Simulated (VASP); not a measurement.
# CaBr (P-6m2) in VASP: notebook

CaBr is run at these levels: PBEsol; tasks: single point.

All numbers are computed with VASP 6.6.1; they aren't measurements. Logs are shortened: lines on timing, memory, paths and dates and some standing lists are left out, and cuts for length are marked.

## Step 1: The cell of the first run

Symmetry: P-6m2, No. 187, hexagonal system. The conventional cell has a = 3.782 Å, b = 3.782 Å, c = 4.191 Å, α = 90.00°, β = 90.00°, γ = 120.00°. Within 4.0 Å of Ca (site symmetry -6m2) lie 6 Br at 3.03 Å and 6 Ca at 3.78 Å. Within 4.0 Å of Br (site symmetry -6m2) lie 6 Ca at 3.03 Å and 6 Br at 3.78 Å.

## Step 2: Single point, PBEsol

Input file INCAR:

```
ALGO     = Normal         # electronic algorithm
EDIFF    = 1E-6           # SCF threshold, eV
ENCUT    = 500            # plane-wave cutoff, eV
GGA      = PS             # functional
GGA_COMPAT= False        
ISIF     = 2              # what is computed and relaxed
ISMEAR   = 1              # smearing method
LASPH    = True           # aspherical terms in the spheres
LCHARG   = True           # write CHGCAR
LELF     = True           # ELF
LREAL    = False          # projectors in reciprocal space
LVHAR    = True         
LWAVE    = False          # write WAVECAR
NBANDS   = 16             # bands
NELM     = 120            # most SCF steps
PREC     = Accurate       # precision mode
SIGMA    = 0.1            # smearing width, eV
```

Input file KPOINTS:

```
k-points
0
Gamma
  9 9 7
```

Input file POSCAR:

```
CaBr
1.0
    3.7818431603      0.0000000000      0.0000000000
   -1.8909215801      3.2751726755      0.0000000000
    0.0000000000      0.0000000000      4.1912222452
Ca Br
1 1
Direct
    0.0000000000      0.0000000000      0.0000000000
    0.3333333333      0.6666666667      0.5000000000
```

Potentials or basis: VASP PAW PBE potentials, release 64 (Ca_sv, Br).

Command:

```console
cat potpaw_PBE.64/Ca_sv/POTCAR potpaw_PBE.64/Br/POTCAR > POTCAR
mpirun -np 1 vasp_std > vasp.out
```

OUTCAR:

```text
EDIFF = 1E-6
   ENCUT = 500
   GGA = PS
   ISIF = 2
   ISMEAR = 1
   LASPH = True
   LREAL = False
   NELM = 120
   PREC = Accurate

 ion  position               nearest neighbor table
   1  0.000  0.000  0.000-
   2  0.333  0.667  0.500-

  LATTYP: Found a hexagonal cell.
 ALAT       =     3.7818431603
 C/A-ratio  =     1.1082485623

  Lattice vectors:

 A1 = (   3.7818431603,   0.0000000000,   0.0000000000)
 A2 = (  -1.8909215801,   3.2751726755,   0.0000000000)
 A3 = (   0.0000000000,   0.0000000000,   4.1912222452)

Analysis of symmetry for initial positions (statically):
=====================================================================
 Subroutine PRICEL returns:
 Original cell was already a primitive cell.

 Routine SETGRP: Setting up the symmetry group for a
 hexagonal supercell.

 Subroutine GETGRP returns: Found 12 space group operations
 (whereof 12 operations were pure point group operations)
 out of a pool of 24 trial point group operations.

The static configuration has the point symmetry D_3h.

Analysis of symmetry for dynamics (positions and initial velocities):
=====================================================================
 Subroutine PRICEL returns:
 Original cell was already a primitive cell.

 Routine SETGRP: Setting up the symmetry group for a
 hexagonal supercell.

 Subroutine GETGRP returns: Found 12 space group operations
 (whereof 12 operations were pure point group operations)
 out of a pool of 24 trial point group operations.

The dynamic configuration has the point symmetry D_3h.

 Subroutine INISYM returns: Found 12 space group operations
 (whereof 12 operations are pure point group operations),
 and found     1 'primitive' translations

----------------------------------------------------------------------------------------

                                     Primitive cell

  volume of cell :      51.9133

  direct lattice vectors                    reciprocal lattice vectors
     3.781843160  0.000000000  0.000000000     0.264421330  0.152663706  0.000000000
    -1.890921580  3.275172675  0.000000000     0.000000000  0.305327413  0.000000000
[... 79 lines left out ...]
   ISPIN  =      1    spin polarized calculation?
   LNONCOLLINEAR =      F non collinear calculations
   LSORBIT =      F    spin-orbit coupling
   LASPH  =      T    aspherical Exc in radial PAW
   ENCUT  =  500.0 eV  36.75 Ry    6.06 a.u.   6.90  6.90  7.64*2*pi/ulx,y,z
   NELM   =    120;   NELMIN=  2; NELMDL= -5     # of ELM steps
   EDIFF  = 0.1E-05   stopping-criterion for ELM
   LREAL  =      F    real-space projection
   EDIFFG = 0.1E-04   stopping-criterion for IOM
   NSW    =      0    number of steps for IOM
   IBRION =     -1    ionic relax: 0-MD 1-quasi-New 2-CG
   NFREE  =      0    steps in history (QN), initial steepest desc. (CG)
   ISIF   =      2    stress and relaxation
   ISYM   =      2    0-nonsym 1-usesym 2-fastsym
   POTIM  = 0.5000    time-step for ionic-motion
   TEBEG  =    0.0;   TEEND  =   0.0 temperature during run
   PSTRESS=    0.0 pullay stress
   NELECT =      17.0000    total number of electrons
   NUPDOWN=      -1.0000    fix difference up-down
   EMIN   =  10.00;   EMAX   =-10.00  energy-range for DOS
   EFERMI =   0.00;   METHOD = LEGACY
   ISMEAR =     1;   SIGMA  =   0.10  broadening in eV -4-tet -1-fermi 0-gaus
   EFERMI_NEDOS =   21; number of points for ismear=-14 and -15
   IALGO  =     38    algorithm
   IMIX   =      4    mixing-type and parameters
     AMIX     =   0.40;   BMIX     =  1.00
     AMIX_MAG =   1.60;   BMIX_MAG =  1.00
  volume/ion in A,a.u.               =      25.96       175.16
  Fermi-wavevector in a.u.,A,eV,Ry     =   1.128405  2.132376 17.324269  1.273298
  Thomas-Fermi vector in A             =   2.265095
   LORBIT       =      0    0 simple, 1 ext, 2 COOP (PROOUT), +10 PAW based schemes
   GGA     = PS    functional components
   LHFCALC =     F    Hartree Fock is set to
   AEXX    =    0.0000 exact exchange contribution
   IVDW    =     0    specifies the selected vdW correction
   LEPSILON=     F    determine dielectric tensor
   LRPA    =     F    only Hartree local field effects (RPA)
 non-spin polarized calculation
 Methfessel and Paxton  Order N= 1 SIGMA  =   0.10
  energy-cutoff  :      500.00
  volume of cell :       51.91
 maximum number of plane-waves:      1331
 NGX is ok and might be reduce to    28

 number of electron      17.0000002 magnetization

 Free energy of the ion-electron system (eV)
  ---------------------------------------------------
  ext. energy  EPLUGINS =         0.00000000
  ---------------------------------------------------
  free energy    TOTEN  =        -6.54346657 eV

  energy without entropy =       -6.53969707  energy(sigma->0) =       -6.54221007

 E-fermi :   5.2868     XC(G=0):  -9.4208

 val. band max:        5.2792285766   @ k =   0.3333   0.1111   0.2857
 cond. band min:       5.2954591864   @ k =   0.2222   0.1111   0.4286
 fundamental gap:      0.0162306098
 Fermi energy:         5.2867661972

 k-point     1 :       0.0000    0.0000    0.0000
  band No.  band energies     occupation
      1     -36.5733      2.00000
      2     -17.7571      2.00000
      3     -17.6031      2.00000
      4     -17.6031      2.00000
      5     -12.7190      2.00000
      6      -0.4760      2.00000
[... 433 lines left out ...]
      3     -17.7292      2.00000
      4     -17.7226      2.00000
      5     -12.1388      2.00000
      6      -1.4012      2.00000
[... 8 lines left out ...]
     15      11.5329      0.00000
     16      11.6217      0.00000

 [... further k-points ...]

------------------------ aborting loop because EDIFF is reached ----------------------------------------

  FORCE on cell =-STRESS in cart. coord.  units (eV):
  Direction    XX          YY          ZZ          XY          YZ          ZX
  --------------------------------------------------------------------------------------
  -------------------------------------------------------------------------------------
  Total        0.3455663      0.3455664      0.1410518      0.0000000      0.0000000      0.0000000
  in kB       10.6650668     10.6650696      4.3532231      0.0000000      0.0000000      0.0000000
  external PRESSURE =       8.5611199 kB  Pullay stress =       0.0000000 kB

 VOLUME and BASIS-vectors are now :
 -----------------------------------------------------------------------------
  energy-cutoff  :      500.00
  volume of cell :       51.91
      direct lattice vectors                 reciprocal lattice vectors
     3.781843160  0.000000000  0.000000000     0.264421330  0.152663706  0.000000000
    -1.890921580  3.275172675  0.000000000     0.000000000  0.305327413  0.000000000
     0.000000000  0.000000000  4.191222245     0.000000000  0.000000000  0.238593885

 POSITION                                       TOTAL-FORCE (eV/Angst)
 -----------------------------------------------------------------------------------
      0.00000      0.00000      0.00000         0.000000      0.000000      0.000000
     -0.00000      2.18345      2.09561        -0.000000     -0.000000      0.000000
 -----------------------------------------------------------------------------------
    total drift:                               -0.000000      0.000001     -0.000000

  FREE ENERGIE OF THE ION-ELECTRON SYSTEM (eV)
  ---------------------------------------------------
  free  energy   TOTEN  =        -6.5434665691 eV

  energy  without entropy=       -6.5396970698  energy(sigma->0) =       -6.54221007
```

It took 26 s on 1 thread of Intel Xeon 8481C, shared host; peak memory 0.18 GiB.

What came out:

```
Free energy            : -6.5435 eV
Pressure               : 0.9 GPa
Band gap on the k mesh : zero (an odd number of electrons rules out a gap without spin polarisation)
```

Levels at points of the mesh, in eV from the Fermi level:
```tsv
k point	band 7	band 8	band 9	band 10	band 11	band 12
(0.00, 0.00, 0.00)	-4.67	-4.67	-1.78	0.46	2.53	2.53
```

Caveat: the PAW data sets were made with another functional, which shifts forces and pressure a little; an odd number of electrons without spin polarisation forces a metal; a magnetic or distorted state may lie lower.

## Step 3: Single point, PBEsol

This run uses another cell than the first one, of 29.56 Å³/atom.

INCAR, as its differences from that of step 2:

```diff
@@ -8,6 +8,4 @@
 LASPH    = True           # aspherical terms in the spheres
-LCHARG   = True           # write CHGCAR
-LELF     = True           # ELF
+LCHARG   = False          # write CHGCAR
 LREAL    = False          # projectors in reciprocal space
-LVHAR    = True         
 LWAVE    = False          # write WAVECAR
```

KPOINTS is that of step 2.

Input file POSCAR:

```
CaBr
1.0
    3.9493955507      0.0000000000      0.0000000000
   -1.9746977754      3.4202773210      0.0000000000
    0.0000000000      0.0000000000      4.3769119411
Ca Br
1 1
Direct
    0.0000000000      0.0000000000      0.0000000000
    0.3333333333      0.6666666667      0.5000000000
```

Potentials or basis: VASP PAW PBE potentials, release 64 (Ca_sv, Br).

Command:

```console
cat potpaw_PBE.64/Ca_sv/POTCAR potpaw_PBE.64/Br/POTCAR > POTCAR
mpirun -np 1 vasp_std > vasp.out
```

OUTCAR:

```text
EDIFF = 1E-6
   ENCUT = 500
   GGA = PS
   ISIF = 2
   ISMEAR = 1
   LASPH = True
   LREAL = False
   NELM = 120
   PREC = Accurate

 ion  position               nearest neighbor table
   1  0.000  0.000  0.000-
   2  0.333  0.667  0.500-

  LATTYP: Found a hexagonal cell.
 ALAT       =     3.9493955507
 C/A-ratio  =     1.1082485623

  Lattice vectors:

 A1 = (   3.9493955507,   0.0000000000,   0.0000000000)
 A2 = (  -1.9746977754,   3.4202773210,   0.0000000000)
 A3 = (   0.0000000000,   0.0000000000,   4.3769119411)

Analysis of symmetry for initial positions (statically):
=====================================================================
 Subroutine PRICEL returns:
 Original cell was already a primitive cell.

 Routine SETGRP: Setting up the symmetry group for a
 hexagonal supercell.

 Subroutine GETGRP returns: Found 12 space group operations
 (whereof 12 operations were pure point group operations)
 out of a pool of 24 trial point group operations.

The static configuration has the point symmetry D_3h.

Analysis of symmetry for dynamics (positions and initial velocities):
=====================================================================
 Subroutine PRICEL returns:
 Original cell was already a primitive cell.

 Routine SETGRP: Setting up the symmetry group for a
 hexagonal supercell.

 Subroutine GETGRP returns: Found 12 space group operations
 (whereof 12 operations were pure point group operations)
 out of a pool of 24 trial point group operations.

The dynamic configuration has the point symmetry D_3h.

 Subroutine INISYM returns: Found 12 space group operations
 (whereof 12 operations are pure point group operations),
[... 109 lines left out ...]
   EMIN   =  10.00;   EMAX   =-10.00  energy-range for DOS
   EFERMI =   0.00;   METHOD = LEGACY
   ISMEAR =     1;   SIGMA  =   0.10  broadening in eV -4-tet -1-fermi 0-gaus
   EFERMI_NEDOS =   21; number of points for ismear=-14 and -15
   IALGO  =     38    algorithm
   IMIX   =      4    mixing-type and parameters
     AMIX     =   0.40;   BMIX     =  1.00
     AMIX_MAG =   1.60;   BMIX_MAG =  1.00
  volume/ion in A,a.u.               =      29.56       199.49
  Fermi-wavevector in a.u.,A,eV,Ry     =   1.080533  2.041911 15.885492  1.167551
  Thomas-Fermi vector in A             =   2.216526
   LORBIT       =      0    0 simple, 1 ext, 2 COOP (PROOUT), +10 PAW based schemes
   GGA     = PS    functional components
   LHFCALC =     F    Hartree Fock is set to
   AEXX    =    0.0000 exact exchange contribution
   IVDW    =     0    specifies the selected vdW correction
   LEPSILON=     F    determine dielectric tensor
   LRPA    =     F    only Hartree local field effects (RPA)
 non-spin polarized calculation
 Methfessel and Paxton  Order N= 1 SIGMA  =   0.10
  energy-cutoff  :      500.00
  volume of cell :       59.12
 maximum number of plane-waves:      1518
 NGX is ok and might be reduce to    30

 number of electron      17.0000003 magnetization

 Free energy of the ion-electron system (eV)
  ---------------------------------------------------
  ext. energy  EPLUGINS =         0.00000000
  ---------------------------------------------------
  free energy    TOTEN  =        -6.51556503 eV

  energy without entropy =       -6.51254942  energy(sigma->0) =       -6.51455982

 E-fermi :   4.3707     XC(G=0):  -8.8703

 val. band max:        4.3443032755   @ k =   0.2222   0.2222   0.4286
 cond. band min:       4.3840310680   @ k =   0.2222   0.1111   0.4286
 fundamental gap:      0.0397277925
 Fermi energy:         4.3706529732

 k-point     1 :       0.0000    0.0000    0.0000
  band No.  band energies     occupation
      1     -37.8898      2.00000
      2     -19.0252      2.00000
      3     -18.9142      2.00000
      4     -18.9142      2.00000
      5     -13.1434      2.00000
      6      -1.1165      2.00000
[... 433 lines left out ...]
      3     -19.0038      2.00000
      4     -18.9862      2.00000
      5     -12.7496      2.00000
      6      -1.8406      2.00000
[... 8 lines left out ...]
     15       9.7784      0.00000
     16       9.8573      0.00000

 [... further k-points ...]

------------------------ aborting loop because EDIFF is reached ----------------------------------------

  FORCE on cell =-STRESS in cart. coord.  units (eV):
  Direction    XX          YY          ZZ          XY          YZ          ZX
  --------------------------------------------------------------------------------------
  -------------------------------------------------------------------------------------
  Total       -0.7386614     -0.7386616     -0.5168447      0.0000000     -0.0000000     -0.0000000
  in kB      -20.0168731    -20.0168783    -14.0058948      0.0000000     -0.0000000     -0.0000000
  external PRESSURE =     -18.0132154 kB  Pullay stress =       0.0000000 kB

 VOLUME and BASIS-vectors are now :
 -----------------------------------------------------------------------------
  energy-cutoff  :      500.00
  volume of cell :       59.12
      direct lattice vectors                 reciprocal lattice vectors
     3.949395551  0.000000000  0.000000000     0.253203303  0.146186976  0.000000000
    -1.974697775  3.420277321  0.000000000     0.000000000  0.292373953  0.000000000
     0.000000000  0.000000000  4.376911941     0.000000000  0.000000000  0.228471583

 POSITION                                       TOTAL-FORCE (eV/Angst)
 -----------------------------------------------------------------------------------
      0.00000      0.00000      0.00000        -0.000000      0.000000      0.000000
     -0.00000      2.28018      2.18846         0.000000     -0.000000      0.000000
 -----------------------------------------------------------------------------------
    total drift:                                0.000000      0.000001     -0.000000

  FREE ENERGIE OF THE ION-ELECTRON SYSTEM (eV)
  ---------------------------------------------------
  free  energy   TOTEN  =        -6.5155650296 eV

  energy  without entropy=       -6.5125494153  energy(sigma->0) =       -6.51455982
```

OSZICAR:

```text
N       E                     dE             d eps       ncg     rms          rms(c)
DAV:   1     0.119030254993E+03    0.11903E+03   -0.73793E+03  1536   0.907E+02
DAV:   2    -0.918979647758E+00   -0.11995E+03   -0.11512E+03  1992   0.239E+02
DAV:   3    -0.633294524901E+01   -0.54140E+01   -0.53767E+01  2104   0.486E+01
DAV:   4    -0.653997267606E+01   -0.20703E+00   -0.20558E+00  2136   0.818E+00
DAV:   5    -0.654203202188E+01   -0.20593E-02   -0.20588E-02  2064   0.737E-01    0.492E+00
DAV:   6    -0.651749430191E+01    0.24538E-01   -0.41309E-02  1936   0.166E+00    0.310E+00
DAV:   7    -0.651643144283E+01    0.10629E-02   -0.59424E-02  1960   0.211E+00    0.172E-01
DAV:   8    -0.651548980082E+01    0.94164E-03   -0.45114E-03  1832   0.563E-01    0.478E-02
DAV:   9    -0.651555712830E+01   -0.67327E-04   -0.27523E-04  2144   0.106E-01    0.207E-02
DAV:  10    -0.651556050520E+01   -0.33769E-05   -0.14266E-05  1736   0.316E-02    0.118E-02
DAV:  11    -0.651556528106E+01   -0.47759E-05   -0.85673E-06  1720   0.226E-02    0.224E-03
DAV:  12    -0.651556502962E+01    0.25144E-06   -0.13867E-07  1048   0.307E-03
   1 F= -.65155650E+01 E0= -.65145598E+01  d E =-.301561E-02
```

It took 39 s on 1 thread of Intel Xeon (Emerald Rapids), shared host; peak memory 0.2 GiB.

What came out:

```yaml
Free_energy: -6.5156 eV
Pressure: -1.8 GPa
Band_gap_on_the_k_mesh: zero (an odd number of electrons rules out a gap without spin polarisation)
```

Stress tensor (GPa, compression positive):
```
-2.00  0.00  0.00
 0.00 -2.00  0.00
 0.00  0.00 -1.40
```

Levels at points of the mesh, in eV from the Fermi level:
| k point | band 6 | band 7 | band 8 | band 9 | band 10 | band 11 | band 12 | band 13 |
| --- | --- | --- | --- | --- | --- | --- | --- | --- |
| (0.00, 0.00, 0.00) | -5.49 | -4.52 | -4.52 | -1.90 | 0.44 | 2.26 | 2.26 | 2.75 |

Caveat: the PAW data sets were made with another functional, which shifts forces and pressure a little; an odd number of electrons without spin polarisation forces a metal; a magnetic or distorted state may lie lower.

The gap in the log of VASP goes by the Fermi energy; the results here count the filled bands.